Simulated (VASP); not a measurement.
# AcNiGe (P-6m2) in VASP: further runs, part 2 of 3

VASP 6.6.1.

**3. Single point, LDA, collinear spin**

Contents of INCAR:

```
  PREC = Accurate
  ENCUT = 520
  EDIFF = 1E-7
  ISMEAR = 0
  SIGMA = 0.05
  LREAL = F
  LASPH = T
  NELM = 150
  ALGO = Normal
  ISIF = 2
  LWAVE = F
  LCHARG = T
  ISPIN = 2
  MAGMOM = 0 0.05 0
  LORBIT = 11
  LMAXMIX = 6
  LELF = T
  LVHAR = T
  NBANDS = 28
```

Contents of KPOINTS:

```
Automatic mesh
0
Gamma
  6 6 4
```

Contents of POSCAR:

```
AcNiGe
1.0
    4.3315124867      0.0000000000      0.0000000000
   -2.1657562433      3.7511998503      0.0000000000
    0.0000000000      0.0000000000      4.7165349359
Ac Ni Ge
1 1 1
Direct
    0.0000000000      0.0000000000      0.0000000000
    0.6666666667      0.3333333333      0.5000000000
    0.3333333333      0.6666666667      0.5000000000
```

Potentials or basis: VASP PAW LDA potentials, release 64 (Ac, Ni, Ge_d).

The run is started by

```bash
$ cat potpaw_LDA.64/Ac/POTCAR potpaw_LDA.64/Ni/POTCAR potpaw_LDA.64/Ge_d/POTCAR > POTCAR
$ mpirun -np 1 vasp_std > vasp.out
```

OUTCAR:

```text
PREC = Accurate
   ENCUT = 520
   EDIFF = 1E-7
   ISMEAR = 0
   LREAL = F
   LASPH = T
   NELM = 150
   ISIF = 2
   ISPIN = 2
   LORBIT = 11

 ion  position               nearest neighbor table
   1  0.000  0.000  0.000-
   2  0.667  0.333  0.500-   3 2.50   3 2.50   3 2.50
   3  0.333  0.667  0.500-   2 2.50   2 2.50   2 2.50

  LATTYP: Found a hexagonal cell.
 ALAT       =     4.3315124867
 C/A-ratio  =     1.0888886850

  Lattice vectors:

 A1 = (   4.3315124867,   0.0000000000,   0.0000000000)
 A2 = (  -2.1657562433,   3.7511998503,   0.0000000000)
 A3 = (   0.0000000000,   0.0000000000,   4.7165349359)

Analysis of symmetry for initial positions (statically):
=====================================================================
 Subroutine PRICEL returns:
 Original cell was already a primitive cell.

 Routine SETGRP: Setting up the symmetry group for a
 hexagonal supercell.

 Subroutine GETGRP returns: Found 12 space group operations
 (whereof 12 operations were pure point group operations)
 out of a pool of 24 trial point group operations.

The static configuration has the point symmetry D_3h.

Analysis of symmetry for dynamics (positions and initial velocities):
=====================================================================
 Subroutine PRICEL returns:
 Original cell was already a primitive cell.

 Routine SETGRP: Setting up the symmetry group for a
 hexagonal supercell.

 Subroutine GETGRP returns: Found 12 space group operations
 (whereof 12 operations were pure point group operations)
 out of a pool of 24 trial point group operations.

The dynamic configuration has the point symmetry D_3h.

Analysis of structural, dynamic, and magnetic symmetry:
[... 150 lines left out ...]
  ---------------------------------------------------
  ext. energy  EPLUGINS =         0.00000000
  ---------------------------------------------------
  free energy    TOTEN  =       -17.92254531 eV

  energy without entropy =      -17.91700687  energy(sigma->0) =      -17.91977609

 E-fermi :   5.7553     XC(G=0): -10.5478

 val. band max:        5.7548433252   @ k =   0.3333   0.3333   0.2500
 cond. band min:       5.7747962225   @ k =   0.1667   0.1667   0.5000
 fundamental gap:      0.0199528973
 Fermi energy:         5.7552699544

 spin component 1

 k-point     1 :       0.0000    0.0000    0.0000
  band No.  band energies     occupation
      1     -29.3041      1.00000
      2     -17.9977      1.00000
      3     -17.9909      1.00000
      4     -17.9909      1.00000
      5     -17.9873      1.00000
      6     -17.9873      1.00000
[... 640 lines left out ...]
     27      11.2225      0.00000
     28      11.4040      0.00000
 Fermi energy:         5.7552699544

 spin component 2

 k-point     1 :       0.0000    0.0000    0.0000
  band No.  band energies     occupation
      1     -29.3041      1.00000
      2     -17.9977      1.00000
      3     -17.9909      1.00000
      4     -17.9909      1.00000
      5     -17.9873      1.00000
      6     -17.9873      1.00000
[... 640 lines left out ...]
     27      11.2225      0.00000
     28      11.4040      0.00000

------------------------ aborting loop because EDIFF is reached ----------------------------------------

  FORCE on cell =-STRESS in cart. coord.  units (eV):
  Direction    XX          YY          ZZ          XY          YZ          ZX
  --------------------------------------------------------------------------------------
  -------------------------------------------------------------------------------------
  Total       -5.3703193     -5.3703193     -5.2092526     -0.0000000      0.0000000     -0.0000000
  in kB     -112.2736555   -112.2736555   -108.9063424     -0.0000000      0.0000000     -0.0000000
  external PRESSURE =    -111.1512178 kB  Pullay stress =       0.0000000 kB

 VOLUME and BASIS-vectors are now :
 -----------------------------------------------------------------------------
  energy-cutoff  :      520.00
  volume of cell :       76.64
      direct lattice vectors                 reciprocal lattice vectors
     4.331512487  0.000000000  0.000000000     0.230866240  0.133290686  0.000000000
    -2.165756243  3.751199850  0.000000000     0.000000000  0.266581371  0.000000000
     0.000000000  0.000000000  4.716534936     0.000000000  0.000000000  0.212020056

 POSITION                                       TOTAL-FORCE (eV/Angst)
 -----------------------------------------------------------------------------------
      0.00000      0.00000      0.00000         0.000000     -0.000000      0.000000
      2.16576      1.25040      2.35827        -0.000000      0.000000      0.000000
     -0.00000      2.50080      2.35827        -0.000000      0.000000      0.000000
 -----------------------------------------------------------------------------------
    total drift:                                0.000001     -0.000001     -0.000000

  FREE ENERGIE OF THE ION-ELECTRON SYSTEM (eV)
  ---------------------------------------------------
  free  energy   TOTEN  =       -17.9225453071 eV

  energy  without entropy=      -17.9170068724  energy(sigma->0) =      -17.91977609

 total charge

# of ion       s       p       d       f       tot
--------------------------------------------------
    1        2.070   5.546   0.512   0.072   8.201
    2        0.468   0.310   8.391   0.000   9.170
    3        1.141   1.197  10.002   0.000  12.340
--------------------------------------------------
tot          3.679   7.053  18.906   0.072  29.711

 magnetization (x)

# of ion       s       p       d       f       tot
--------------------------------------------------
    1       -0.000   0.000   0.000   0.000   0.000
    2        0.000   0.000   0.000   0.000   0.000
    3       -0.000   0.000  -0.000   0.000   0.000
--------------------------------------------------
tot         -0.000   0.000   0.000   0.000   0.000
```

OSZICAR:

```text
N       E                     dE             d eps       ncg     rms          rms(c)
DAV:   1     0.316067607118E+03    0.31607E+03   -0.15084E+04  2644   0.216E+03
DAV:   2     0.308133357257E+02   -0.28525E+03   -0.27234E+03  2384   0.570E+02
DAV:   3    -0.161237203330E+02   -0.46937E+02   -0.46044E+02  2624   0.150E+02
DAV:   4    -0.190861376858E+02   -0.29624E+01   -0.29341E+01  3768   0.403E+01
DAV:   5    -0.192370044501E+02   -0.15087E+00   -0.15077E+00  3724   0.664E+00    0.184E+01
DAV:   6    -0.255489301308E+02   -0.63119E+01   -0.46200E+01  2852   0.755E+01    0.250E+01
DAV:   7    -0.183009690881E+02    0.72480E+01   -0.14560E+01  3296   0.433E+01    0.706E+00
DAV:   8    -0.180800596558E+02    0.22091E+00   -0.34706E+00  3376   0.188E+01    0.751E+00
DAV:   9    -0.179391718495E+02    0.14089E+00   -0.13077E+00  3228   0.113E+01    0.175E+00
DAV:  10    -0.179277131502E+02    0.11459E-01   -0.62602E-02  3384   0.222E+00    0.913E-01
DAV:  11    -0.179232976700E+02    0.44155E-02   -0.96442E-03  3404   0.925E-01    0.336E-01
DAV:  12    -0.179231049980E+02    0.19267E-03   -0.13133E-03  3560   0.213E-01    0.278E-01
DAV:  13    -0.179226533297E+02    0.45167E-03   -0.41003E-04  3472   0.199E-01    0.128E-01
DAV:  14    -0.179225401497E+02    0.11318E-03   -0.37720E-04  3352   0.184E-01    0.119E-02
DAV:  15    -0.179225454225E+02   -0.52728E-05   -0.58700E-05  3240   0.361E-02    0.723E-03
DAV:  16    -0.179225453439E+02    0.78582E-07   -0.27379E-06  3644   0.102E-02    0.291E-03
DAV:  17    -0.179225453071E+02    0.36864E-07   -0.20909E-07  2764   0.286E-03
   1 F= -.17922545E+02 E0= -.17919776E+02  d E =-.553843E-02  mag=     0.0001
```

stdout:

```text
POSCAR found type information on POSCAR AcNiGe
 POSCAR found :  3 types and       3 ions
 scaLAPACK will be used
 LDA part: xc-table for (Slater(with rela. corr.)+CA(PZ))
 , standard interpolation
 POSCAR, INCAR and KPOINTS ok, starting setup
 FFT: planning ... GRIDC
 FFT: planning ... GRID_SOFT
 FFT: planning ... GRID
 WAVECAR not read
 entering main loop
```

Wall time 55 s (1 thread of Intel Xeon Platinum 8488C (Sapphire Rapids), shared host); peak memory 0.23 GiB.

Results:

* Free energy: -17.9225 eV
* Pressure: -11.1 GPa
* Net moment: 0.00 μB per cell
* Valence electrons inside the program's atomic spheres: Ac 8.20; Ni 9.17; Ge 12.34

Caveat: the cell stands under tension; spin-orbit coupling is left out, which moves the levels of the heavy elements.

**4. Relaxation of shape and atoms at fixed volume, LDA, collinear spin**

Contents of INCAR:

```
SYSTEM = AcNiGe
PREC = Accurate
ENCUT = 600
EDIFF = 1E-6
ISMEAR = 0
SIGMA = 0.05
LREAL = .False.
LASPH = .True.
NELM = 150
ALGO = Normal
ISIF = 4
LWAVE = .False.
LCHARG = .False.
ISPIN = 2
MAGMOM = 0 0.05 0
LORBIT = 11
LMAXMIX = 6
GGA = CA
IBRION = 2
NSW = 60
EDIFFG = -0.04
```

Contents of KPOINTS:

```
regular mesh
0
Gamma
  6 6 4
  0 0 0
```

Contents of POSCAR:

```
AcNiGe
1.0
    4.3474501519      0.0000000000      0.0000000000
   -2.1737250759      3.7650022733      0.0000000000
    0.0000000000      0.0000000000      4.6820168780
Ac Ni Ge
1 1 1
Direct
    0.0000000000      0.0000000000      0.0000000000
    0.6666666667      0.3333333333      0.5000000000
    0.3333333333      0.6666666667      0.5000000000
```

Potentials or basis: VASP PAW LDA potentials, release 64 (Ac, Ni, Ge_d).

The run is started by

```bash
$ cat potpaw_LDA.64/Ac/POTCAR potpaw_LDA.64/Ni/POTCAR potpaw_LDA.64/Ge_d/POTCAR > POTCAR
$ mpirun -np 1 vasp_std > vasp.out
```

OUTCAR:

```text
SYSTEM = AcNiGe
   PREC = Accurate
   ENCUT = 600
   EDIFF = 1E-6
   ISMEAR = 0
   LREAL = .False.
   LASPH = .True.
   NELM = 150
   ISIF = 4
   ISPIN = 2
   LORBIT = 11
   GGA = CA
   IBRION = 2
   NSW = 60
   EDIFFG = -0.04

 ion  position               nearest neighbor table
   1  0.000  0.000  0.000-
   2  0.667  0.333  0.500-   3 2.51   3 2.51   3 2.51
   3  0.333  0.667  0.500-   2 2.51   2 2.51   2 2.51

  LATTYP: Found a hexagonal cell.
 ALAT       =     4.3474501519
 C/A-ratio  =     1.0769570011

  Lattice vectors:

 A1 = (   4.3474501519,   0.0000000000,   0.0000000000)
 A2 = (  -2.1737250759,   3.7650022733,   0.0000000000)
 A3 = (   0.0000000000,   0.0000000000,   4.6820168780)

Analysis of symmetry for initial positions (statically):
=====================================================================
 Subroutine PRICEL returns:
 Original cell was already a primitive cell.

 Routine SETGRP: Setting up the symmetry group for a
 hexagonal supercell.

 Subroutine GETGRP returns: Found 12 space group operations
 (whereof 12 operations were pure point group operations)
 out of a pool of 24 trial point group operations.

The static configuration has the point symmetry D_3h.
[... 183 lines left out ...]
  Total       -5.4677841     -5.4677841     -5.0633000     -0.0000000      0.0000000     -0.0000000
  in kB     -114.3112870   -114.3112870   -105.8550085     -0.0000000      0.0000000     -0.0000000
  external PRESSURE =    -111.4925275 kB  Pullay stress =       0.0000000 kB
[... 63 lines left out ...]
 number of electron      34.9999996 magnetization       0.0000044

 number of electron      34.9999996 magnetization      -0.0000048

 Free energy of the ion-electron system (eV)
  ---------------------------------------------------
  ext. energy  EPLUGINS =         0.00000000
  ---------------------------------------------------
  free energy    TOTEN  =       -17.92270230 eV

  energy without entropy =      -17.91754235  energy(sigma->0) =      -17.92012233

 E-fermi :   5.7648     XC(G=0): -10.5475

 val. band max:        5.7622670082   @ k =   0.3333   0.3333   0.2500
 cond. band min:       5.7852161165   @ k =   0.1667   0.1667   0.5000
 fundamental gap:      0.0229491083
 Fermi energy:         5.7647911313

 spin component 1

 k-point     1 :       0.0000    0.0000    0.0000
  band No.  band energies     occupation
      1     -29.3085      1.00000
      2     -17.9967      1.00000
      3     -17.9897      1.00000
      4     -17.9897      1.00000
      5     -17.9863      1.00000
      6     -17.9863      1.00000
[... 493 lines left out ...]
     20       9.1174      0.00000
     21      10.0337      0.00000
 Fermi energy:         5.7647911313

 spin component 2

 k-point     1 :       0.0000    0.0000    0.0000
  band No.  band energies     occupation
      1     -29.3085      1.00000
      2     -17.9967      1.00000
      3     -17.9897      1.00000
      4     -17.9897      1.00000
      5     -17.9863      1.00000
      6     -17.9863      1.00000
[... 523 lines left out ...]
  FREE ENERGIE OF THE ION-ELECTRON SYSTEM (eV)
  ---------------------------------------------------
  free  energy   TOTEN  =       -17.9227022964 eV

  energy  without entropy=      -17.9175423549  energy(sigma->0) =      -17.92012233

 reached required accuracy - stopping structural energy minimisation

 total charge

# of ion       s       p       d       f       tot
--------------------------------------------------
    1        2.070   5.545   0.513   0.071   8.200
    2        0.468   0.312   8.392   0.000   9.172
    3        1.142   1.197  10.003   0.000  12.341
--------------------------------------------------
tot          3.680   7.054  18.907   0.071  29.713

 magnetization (x)

# of ion       s       p       d       f       tot
--------------------------------------------------
    1       -0.000   0.000   0.000  -0.000   0.000
    2       -0.000  -0.000  -0.000   0.000  -0.000
    3       -0.000   0.000  -0.000   0.000  -0.000
--------------------------------------------------
tot         -0.000   0.000  -0.000  -0.000  -0.000
```

CONTCAR:

```text
AcNiGe
   1.00000000000000
     4.3238209902641893   -0.0000000000127955   -0.0000000000000000
    -2.1619104950934478    3.7445388190291089   -0.0000000000000000
    -0.0000000000000000    0.0000000000000000    4.7333300242082501
  Ac              Ni              Ge
     1     1     1
Direct
     0.0000000000000000    1.0000000000000000    1.0000000000000000
     0.6666666667000030    0.3333333332999970    0.5000000000000000
     0.3333333332999970    0.6666666667000030    0.5000000000000000

  0.00000000E+00  0.00000000E+00  0.00000000E+00
  0.00000000E+00  0.00000000E+00  0.00000000E+00
  0.00000000E+00  0.00000000E+00  0.00000000E+00
```

It took 1.7 min on 1 thread of Intel Xeon Platinum 8488C (Sapphire Rapids), shared host; peak memory 0.27 GiB.

Results:

| Quantity | Value |
| --- | --- |
| Free energy | -17.9227 eV |
| Energy gained by relaxing | 0.8 meV/atom |
| Ionic steps | 3 |
| Pressure after relaxing | -11.1 GPa |
| Net moment | 0.00 μB per cell |
| Valence electrons inside the program's atomic spheres | Ac 8.20; Ni 9.17; Ge 12.34 |

The path:
| step | energy change (eV) | largest force (eV/Å) | pressure (GPa) | volume (Å³) |
| --- | --- | --- | --- | --- |
| 1 | 0.0000 | 0.0000 | -11.15 | 76.64 |
| 2 | -0.0015 | 0.0000 | -11.12 | 76.64 |
| 3 | -0.0025 | 0.0000 | -11.06 | 76.64 |

Final structure:
```
Ac Ni Ge
1.0
     4.32382    0.00000    0.00000
    -2.16191    3.74454    0.00000
     0.00000    0.00000    4.73333
Ac Ni Ge
1 1 1
Cartesian
  -2.1619 3.7445 4.7333
  2.1619 1.2482 2.3667
  0.0000 2.4964 2.3667
```

Levels at points of the mesh, in eV from the Fermi level:
Spin up:
| k point | band 14 | band 15 | band 16 | band 17 | band 18 | band 19 | band 20 | band 21 |
| --- | --- | --- | --- | --- | --- | --- | --- | --- |
| (0.00, 0.00, 0.00) | -1.22 | -1.22 | -0.17 | 0.43 | 0.63 | 0.63 | 1.54 | 4.00 |
| (0.50, 0.00, 0.00) | -1.60 | -1.34 | -1.29 | -0.16 | 0.08 | 0.59 | 2.65 | 3.57 |
| (0.00, 0.00, 0.50) | -1.31 | -1.31 | -1.08 | 1.74 | 1.74 | 2.24 | 2.24 | 2.44 |
| (0.50, 0.00, 0.50) | -1.32 | -1.16 | -1.10 | -0.86 | -0.50 | 0.63 | 3.19 | 4.32 |
Spin down:
```csv
k point,band 13,band 14,band 15,band 16,band 17,band 18,band 19,band 20,band 21
"(0.00, 0.00, 0.00)",-2.11,-1.22,-1.22,-0.17,0.43,0.63,0.63,1.54,4.00
"(0.50, 0.00, 0.00)",-1.66,-1.60,-1.34,-1.29,-0.16,0.08,0.59,2.65,3.57
"(0.00, 0.00, 0.50)",-2.34,-1.31,-1.31,-1.08,1.74,1.74,2.24,2.24,2.58
"(0.50, 0.00, 0.50)",-1.71,-1.32,-1.16,-1.10,-0.86,-0.50,0.63,3.19,4.32
```

Caveat: spin-orbit coupling is left out, which moves the levels of the heavy elements.

(Continued in part 3 of 3.)
